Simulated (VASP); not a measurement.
# VAu (F-43m) in VASP: notebook

The runs below take VAu through single point, relaxation of cell and atoms, with r2SCAN.

All numbers are computed with VASP 6.6.1; they aren't measurements. Logs are shortened: lines on timing, memory, paths and dates and some standing lists are left out, and cuts for length are marked.

### 1 The cell of the first run

Symmetry: F-43m, No. 216, cubic system. Conventional cell: a = 5.123 Å, b = 5.123 Å, c = 5.123 Å, α = 90.00°, β = 90.00°, γ = 90.00°. V (site symmetry -43m) has 4 Au at 2.22 Å within 2.9 Å. Within 2.9 Å of Au (site symmetry -43m) lie 4 V at 2.22 Å.

### 2 Single point, r2SCAN, collinear spin, ferromagnetic start

Input file POSCAR:

```
VAu
1.0
    0.0000000000      2.5615591651      2.5615591651
    2.5615591651      0.0000000000      2.5615591651
    2.5615591651      2.5615591651      0.0000000000
V Au
1 1
Direct
    0.0000000000      0.0000000000      0.0000000000
    0.7500000000      0.7500000000      0.7500000000
```

Input file INCAR.step1:

```
SYSTEM = VAu
ALGO = Normal
EDIFF = 1E-4
ENCUT = 520
GGA = PE
ISMEAR = 0
ISPIN = 2
LASPH = .True.
LCHARG = .False.
LMAXMIX = 4
LREAL = .False.
LWAVE = .True.
MAGMOM = 2 0
NBANDS = 23
NELM = 150
PREC = Accurate
SIGMA = 0.1
```

Input file INCAR.step2:

```
SYSTEM = VAu
ALGO = Normal
EDIFF = 1E-6
ENCUT = 520
ISIF = 2
ISMEAR = 0
ISPIN = 2
ISTART = 1
LASPH = .True.
LCHARG = .False.
LMAXMIX = 4
LMIXTAU = .True.
LORBIT = 11
LREAL = .False.
LWAVE = .False.
MAGMOM = 2 0
METAGGA = R2SCAN
NBANDS = 23
NELM = 150
PREC = Accurate
SIGMA = 0.1
```

Input file KPOINTS:

```
k-points
0
Gamma
  6 6 6
  0 0 0
```

Potentials or basis: VASP PAW PBE potentials, release 64 (V_sv, Au).

Launch:

```sh
$ cat potpaw_PBE.64/V_sv/POTCAR potpaw_PBE.64/Au/POTCAR > POTCAR
$ cp INCAR.step1 INCAR
$ mpirun -np 1 vasp_std > vasp.out
$ cp INCAR.step2 INCAR
$ mpirun -np 1 vasp_std > vasp.out
```

OUTCAR:

```text
SYSTEM = VAu
   EDIFF = 1E-6
   ENCUT = 520
   ISIF = 2
   ISMEAR = 0
   ISPIN = 2
   ISTART = 1
   LASPH = .True.
   LORBIT = 11
   LREAL = .False.
   METAGGA = R2SCAN
   NELM = 150
   PREC = Accurate

 ion  position               nearest neighbor table
   1  0.000  0.000  0.000-   2 2.22   2 2.22   2 2.22   2 2.22
   2  0.750  0.750  0.750-   1 2.22   1 2.22   1 2.22   1 2.22

  LATTYP: Found a face centered cubic cell.
 ALAT       =     5.1231183302

  Lattice vectors:

 A1 = (   0.0000000000,   2.5615591651,   2.5615591651)
 A2 = (   2.5615591651,   0.0000000000,   2.5615591651)
 A3 = (   2.5615591651,   2.5615591651,   0.0000000000)

Analysis of symmetry for initial positions (statically):
=====================================================================
 Subroutine PRICEL returns:
 Original cell was already a primitive cell.

 Routine SETGRP: Setting up the symmetry group for a
 face centered cubic supercell.

 Subroutine GETGRP returns: Found 24 space group operations
 (whereof 24 operations were pure point group operations)
 out of a pool of 48 trial point group operations.

The static configuration has the point symmetry T_d .

Analysis of symmetry for dynamics (positions and initial velocities):
=====================================================================
 Subroutine PRICEL returns:
 Original cell was already a primitive cell.

 Routine SETGRP: Setting up the symmetry group for a
 face centered cubic supercell.

 Subroutine GETGRP returns: Found 24 space group operations
 (whereof 24 operations were pure point group operations)
 out of a pool of 48 trial point group operations.

The dynamic configuration has the point symmetry T_d .

Analysis of structural, dynamic, and magnetic symmetry:
=====================================================================
 Subroutine PRICEL returns:
 Original cell was already a primitive cell.

 Routine SETGRP: Setting up the symmetry group for a
 face centered cubic supercell.

 Subroutine GETGRP returns: Found 24 space group operations
 (whereof 24 operations were pure point group operations)
 out of a pool of 48 trial point group operations.

The overall configuration has the point symmetry T_d .

 Subroutine INISYM returns: Found 24 space group operations
 (whereof 24 operations are pure point group operations),
 and found     1 'primitive' translations

----------------------------------------------------------------------------------------

                                     Primitive cell

  volume of cell :      33.6158

[... 101 lines left out ...]
  Fermi-wavevector in a.u.,A,eV,Ry     =   1.463179  2.765008 29.128623  2.140893
  Thomas-Fermi vector in A             =   2.579305
   LORBIT       =     11    0 simple, 1 ext, 2 COOP (PROOUT), +10 PAW based schemes
   METAGGA = R2SCAN    functional components
   LHFCALC =     F    Hartree Fock is set to
   AEXX    =    0.0000 exact exchange contribution
   IVDW    =     0    specifies the selected vdW correction
   LEPSILON=     F    determine dielectric tensor
   LRPA    =     F    only Hartree local field effects (RPA)
 spin polarized calculation
 Gauss-broadening in eV      SIGMA  =   0.10
  energy-cutoff  :      520.00
  volume of cell :       33.62
 maximum number of plane-waves:       934
   NGX = 13   NGY = 13   NGZ = 13

 number of electron      23.9999991 magnetization       1.6798450

 Free energy of the ion-electron system (eV)
  ---------------------------------------------------
  ext. energy  EPLUGINS =         0.00000000
  ---------------------------------------------------
  free energy    TOTEN  =       -60.89438792 eV

  energy without entropy =      -60.88776299  energy(sigma->0) =      -60.89107545

 E-fermi :   9.4959     XC(G=0): -12.8377

 val. band max:        9.3969359377   @ k =   0.0000   0.0000   0.0000
 cond. band min:       9.5146343726   @ k =   0.1667   0.0000   0.0000
 fundamental gap:      0.1176984348
 Fermi energy:         9.4959299064

 spin component 1

 k-point     1 :       0.0000    0.0000    0.0000
  band No.  band energies     occupation
      1     -58.5404      1.00000
      2     -31.4073      1.00000
      3     -31.4073      1.00000
      4     -31.4072      1.00000
      5      -0.0062      1.00000
      6       1.7733      1.00000
[... 405 lines left out ...]
     22      27.9970      0.00000
     23      31.5089      0.00000
 Fermi energy:         9.4959299064

 spin component 2

 k-point     1 :       0.0000    0.0000    0.0000
  band No.  band energies     occupation
      1     -56.7423      1.00000
      2     -29.6122      1.00000
      3     -29.6122      1.00000
      4     -29.6122      1.00000
      5       0.3591      1.00000
      6       2.0690      1.00000
[... 405 lines left out ...]
     22      28.6359      0.00000
     23      32.0617      0.00000

------------------------ aborting loop because EDIFF is reached ----------------------------------------

  FORCE on cell =-STRESS in cart. coord.  units (eV):
  Direction    XX          YY          ZZ          XY          YZ          ZX
  --------------------------------------------------------------------------------------
  -------------------------------------------------------------------------------------
  Total       12.8990868     12.8990868     12.8990868      0.0000000      0.0000000      0.0000000
  in kB      614.7894077    614.7894077    614.7894077      0.0000000      0.0000000      0.0000000
  external PRESSURE =     614.7894077 kB  Pullay stress =       0.0000000 kB

 VOLUME and BASIS-vectors are now :
 -----------------------------------------------------------------------------
  energy-cutoff  :      520.00
  volume of cell :       33.62
      direct lattice vectors                 reciprocal lattice vectors
     0.000000000  2.561559165  2.561559165    -0.195193618  0.195193618  0.195193618
     2.561559165  0.000000000  2.561559165     0.195193618 -0.195193618  0.195193618
     2.561559165  2.561559165  0.000000000     0.195193618  0.195193618 -0.195193618

 POSITION                                       TOTAL-FORCE (eV/Angst)
 -----------------------------------------------------------------------------------
      0.00000      0.00000      0.00000        -0.000000     -0.000000      0.000000
      3.84234      3.84234      3.84234         0.000000      0.000000     -0.000000
 -----------------------------------------------------------------------------------
    total drift:                               -0.000000     -0.000000     -0.000000

  FREE ENERGIE OF THE ION-ELECTRON SYSTEM (eV)
  ---------------------------------------------------
  free  energy   TOTEN  =       -60.8943879189 eV

  energy  without entropy=      -60.8877629854  energy(sigma->0) =      -60.89107545

 total charge

# of ion       s       p       d       tot
------------------------------------------
    1        2.367   6.276   3.356  11.999
    2        1.001   0.598   8.663  10.261
--------------------------------------------------
tot          3.367   6.874  12.019  22.260

 magnetization (x)

# of ion       s       p       d       tot
------------------------------------------
    1        0.024   0.027   1.398   1.449
    2       -0.023   0.124  -0.008   0.093
--------------------------------------------------
tot          0.001   0.151   1.390   1.542
```

OUTCAR.step1:

```text
SYSTEM = VAu
   EDIFF = 1E-4
   ENCUT = 520
   GGA = PE
   ISMEAR = 0
   ISPIN = 2
[... 1062 lines left out ...]
      0.00000      0.00000      0.00000        -0.000000      0.000000      0.000000
      3.84234      3.84234      3.84234         0.000000     -0.000000     -0.000000
 -----------------------------------------------------------------------------------
    total drift:                               -0.000000     -0.000000     -0.000000

  FREE ENERGIE OF THE ION-ELECTRON SYSTEM (eV)
  ---------------------------------------------------
  free  energy   TOTEN  =        -8.1860378812 eV

  energy  without entropy=       -8.1733152459  energy(sigma->0) =       -8.17967656
```

Wall time 68 s (1 thread of Intel Xeon Platinum 8488C (Sapphire Rapids), shared host); peak memory 0.19 GiB.

Results:

```
Free energy                                           : -60.8944 eV
Pressure                                              : 61.5 GPa
Net moment                                            : 1.68 μB per cell
Site moments                                          : V +1.45; Au +0.09 μB
Valence electrons inside the program's atomic spheres : V 12.00; Au 10.26
```

Caveat: the cell stands under pressure; the PAW data sets were made with another functional, which shifts forces and pressure a little; spin-orbit coupling is left out, which moves the levels of the heavy elements.

### 3 Single point, r2SCAN, collinear spin, ferromagnetic start

This run uses another cell than the first one, of 23.97 Å³/atom.

Input file POSCAR:

```
VAu
1.0
    0.0000000000      2.8833314107      2.8833314107
    2.8833314107      0.0000000000      2.8833314107
    2.8833314107      2.8833314107      0.0000000000
V Au
1 1
Direct
    0.0000000000      0.0000000000      0.0000000000
    0.7500000000      0.7500000000      0.7500000000
```

Input file INCAR.step1:

```
PREC     = Accurate       # precision mode
ENCUT    = 520            # plane-wave cutoff, eV
ISMEAR   = 0              # smearing method
SIGMA    = 0.1            # smearing width, eV
LREAL    = F              # projectors in reciprocal space
LASPH    = T              # aspherical terms in the spheres
NELM     = 150            # most SCF steps
ISPIN    = 2              # spin polarisation
MAGMOM   = 1.36 0         # initial moments
LMAXMIX  = 4              # l up to which the mixer works
NBANDS   = 23             # bands
GGA      = PE             # functional
ALGO     = Normal         # electronic algorithm
EDIFF    = 1E-4           # SCF threshold, eV
LWAVE    = T              # write WAVECAR
LCHARG   = F              # write CHGCAR
```

Input file INCAR.step2:

```
PREC     = Accurate       # precision mode
ENCUT    = 520            # plane-wave cutoff, eV
EDIFF    = 1E-6           # SCF threshold, eV
ISMEAR   = 0              # smearing method
SIGMA    = 0.1            # smearing width, eV
LREAL    = F              # projectors in reciprocal space
LASPH    = T              # aspherical terms in the spheres
NELM     = 150            # most SCF steps
ALGO     = Normal         # electronic algorithm
ISIF     = 2              # what is computed and relaxed
LWAVE    = F              # write WAVECAR
LCHARG   = F              # write CHGCAR
ISPIN    = 2              # spin polarisation
MAGMOM   = 1.36 0         # initial moments
LORBIT   = 11             # projections on sites
LMAXMIX  = 4              # l up to which the mixer works
METAGGA  = R2SCAN         # meta-GGA
LMIXTAU  = T            
NBANDS   = 23             # bands
ISTART   = 1
```

Input file KPOINTS:

```
regular mesh
0
Gamma
  6 6 6
```

Potentials or basis: VASP PAW PBE potentials, release 64 (V_sv, Au).

Launch:

```sh
$ cat potpaw_PBE.64/V_sv/POTCAR potpaw_PBE.64/Au/POTCAR > POTCAR
$ cp INCAR.step1 INCAR
$ mpirun -np 1 vasp_std > vasp.out
$ cp INCAR.step2 INCAR
$ mpirun -np 1 vasp_std > vasp.out
```

It took 84 s on 1 thread of Intel Xeon Platinum 8488C (Sapphire Rapids), shared host; peak memory 0.21 GiB.

Results (log left out):

| Quantity | Value |
| --- | --- |
| Free energy | -62.8484 eV |
| Pressure | 0.2 GPa |
| Net moment | 2.20 μB per cell |
| Site moments | V +2.05; Au -0.02 μB |
| Valence electrons inside the program's atomic spheres | V 11.37; Au 9.84 |

Levels at points of the mesh, in eV from the Fermi level:
Spin up:
| k point | band 10 | band 11 | band 12 | band 13 | band 14 | band 15 | band 16 | band 17 |
| --- | --- | --- | --- | --- | --- | --- | --- | --- |
| (0.00, 0.00, 0.00) | -5.53 | -0.77 | -0.77 | -0.77 | -0.22 | -0.22 | 9.72 | 9.98 |
| (0.50, 0.00, 0.00) | -4.47 | -1.81 | -0.99 | -0.99 | 0.19 | 0.19 | 1.15 | 7.04 |
| (0.50, 0.50, 0.00) | -3.82 | -2.38 | -0.99 | 0.46 | 0.46 | 0.82 | 1.42 | 3.16 |
Spin down:
```
           k point  band 9  band 10  band 11  band 12  band 13  band 14
(0.00, 0.00, 0.00)   -5.31    -5.31     0.76     0.76     0.76     2.82
(0.50, 0.00, 0.00)   -5.18    -4.13    -1.45     1.26     1.26     2.48
(0.50, 0.50, 0.00)   -4.88    -3.43    -1.16     2.01     2.17     2.17
```

Caveat: the PAW data sets were made with another functional, which shifts forces and pressure a little; spin-orbit coupling is left out, which moves the levels of the heavy elements.

### 4 Relaxation of cell and atoms, r2SCAN, collinear spin, ferromagnetic start

Input file POSCAR:

```
VAu
1.0
    0.0000000000      2.5615591651      2.5615591651
    2.5615591651      0.0000000000      2.5615591651
    2.5615591651      2.5615591651      0.0000000000
V Au
1 1
Direct
    0.0000000000      0.0000000000      0.0000000000
    0.7500000000      0.7500000000      0.7500000000
```

Input file INCAR.step1:

```
ALGO = Normal
EDIFF = 1E-4
ENCUT = 600
GGA = PE
ISMEAR = 0
ISPIN = 2
LASPH = True
LCHARG = False
LMAXMIX = 4
LREAL = False
LWAVE = True
MAGMOM = 1.36 0
NELM = 150
PREC = Accurate
SIGMA = 0.1
```

Input file INCAR.step2:

```
ALGO = Normal
EDIFF = 1E-6
EDIFFG = -0.04
ENCUT = 600
IBRION = 2
ISIF = 3
ISMEAR = 0
ISPIN = 2
ISTART = 1
LASPH = True
LCHARG = False
LMAXMIX = 4
LMIXTAU = True
LORBIT = 11
LREAL = False
LWAVE = False
MAGMOM = 1.36 0
METAGGA = R2SCAN
NELM = 150
NSW = 90
PREC = Accurate
SIGMA = 0.1
```

Input file KPOINTS:

```
k-points
0
Gamma
  6 6 6
```

Launch:

```sh
$ cat potpaw_PBE.64/V_sv/POTCAR potpaw_PBE.64/Au/POTCAR > POTCAR
$ cp INCAR.step1 INCAR
$ mpirun -np 1 vasp_std > vasp.out
$ cp INCAR.step2 INCAR
$ mpirun -np 1 vasp_std > vasp.out
```

It took 6.2 min on 1 thread of Intel Xeon Platinum 8488C (Sapphire Rapids), shared host; peak memory 0.24 GiB.

Results (log left out):

```
Free energy                                           : -62.8417 eV
Relaxed volume                                        : 23.97 Å³/atom
Relaxed cell                                          : a = 4.078 Å, b = 4.078 Å, c = 4.078 Å, α = 60.00°, β = 60.00°, γ = 60.00°
Space group after relaxing (to 0.1 Å)                 : F-43m (No. 216)
Energy gained by relaxing                             : 973.8 meV/atom
Ionic steps                                           : 5
Pressure after relaxing                               : 0.2 GPa
Net moment                                            : 2.20 μB per cell
Site moments                                          : V +2.05; Au -0.02 μB
Valence electrons inside the program's atomic spheres : V 11.37; Au 9.83
```

Step by step:
| step | energy change (eV) | largest force (eV/Å) | pressure (GPa) | volume (Å³) |
| --- | --- | --- | --- | --- |
| 1 | 0.0000 | 0.0000 | 61.52 | 33.62 |
| 2 | -0.9940 | 0.0000 | -7.87 | 75.81 |
| 3 | -1.9299 | 0.0000 | -2.36 | 50.22 |
| 4 | -1.9423 | 0.0000 | -1.36 | 49.21 |
| 5 | -1.9476 | 0.0000 | 0.18 | 47.95 |

Final structure:
```yaml
crystal:
  lattice:
    - [0.00000, 2.88346, 2.88346]
    - [2.88346, 0.00000, 2.88346]
    - [2.88346, 2.88346, 0.00000]
  atoms:
    - { symbol: V, position: [0.00000, 0.00000, 0.00000] }
    - { symbol: Au, position: [0.75000, 0.75000, 0.75000] }
```

Levels at points of the mesh, in eV from the Fermi level:
Spin up:
```csv
k point,band 11,band 12,band 13,band 14,band 15,band 16
"(0.00, 0.00, 0.00)",-0.77,-0.77,-0.77,-0.22,-0.22,9.72
"(0.50, 0.00, 0.00)",-1.81,-1.00,-1.00,0.19,0.19,1.15
"(0.50, 0.50, 0.00)",-2.38,-0.99,0.46,0.46,0.82,1.42
```
Spin down:
```csv
k point,band 7,band 8,band 9,band 10,band 11,band 12,band 13,band 14,band 15,band 16
"(0.00, 0.00, 0.00)",-5.49,-5.49,-5.31,-5.31,0.76,0.76,0.76,2.82,2.82,9.87
"(0.50, 0.00, 0.00)",-5.47,-5.18,-5.18,-4.13,-1.45,1.26,1.26,2.48,2.48,2.75
"(0.50, 0.50, 0.00)",-5.26,-5.26,-4.88,-3.43,-1.16,2.01,2.17,2.17,2.22,3.61
```

Caveat: the volume moved by over 15 % at a fixed basis, so the end points are rough; the PAW data sets were made with another functional, which shifts forces and pressure a little; spin-orbit coupling is left out, which moves the levels of the heavy elements.

### 5 The runs side by side

```tsv
task	cell	cutoff (eV)	gap on the mesh (eV)	pressure (GPa)	moment (μB)
single point	a = 3.623 Å, angles 60.0°, 2 atoms	520	none	61.5	1.68
single point	a = 4.078 Å, angles 60.0°, 2 atoms	520	none	0.2	2.20
relaxation of cell and atoms	relaxed from a = 3.623 Å, angles 60.0°, 2 atoms	600	none	0.2	2.20
```

Alike in all rows: level r2SCAN; potentials or basis VASP PAW PBE potentials, release 64 (V_sv, Au); spin collinear, ferromagnetic start; k mesh 6 × 6 × 6; smearing gaussian 0.1 eV.

Caveats: the PAW data sets were made with another functional, which shifts forces and pressure a little; spin-orbit coupling is left out, which moves the levels of the heavy elements; the cell stands under pressure (at least some runs); the volume moved by over 15 % at a fixed basis, so the end points are rough (at least some runs).

Absolute energies hang on the potentials; compare differences alone.

The gap in the log of VASP goes by the Fermi energy; the results here count the filled bands.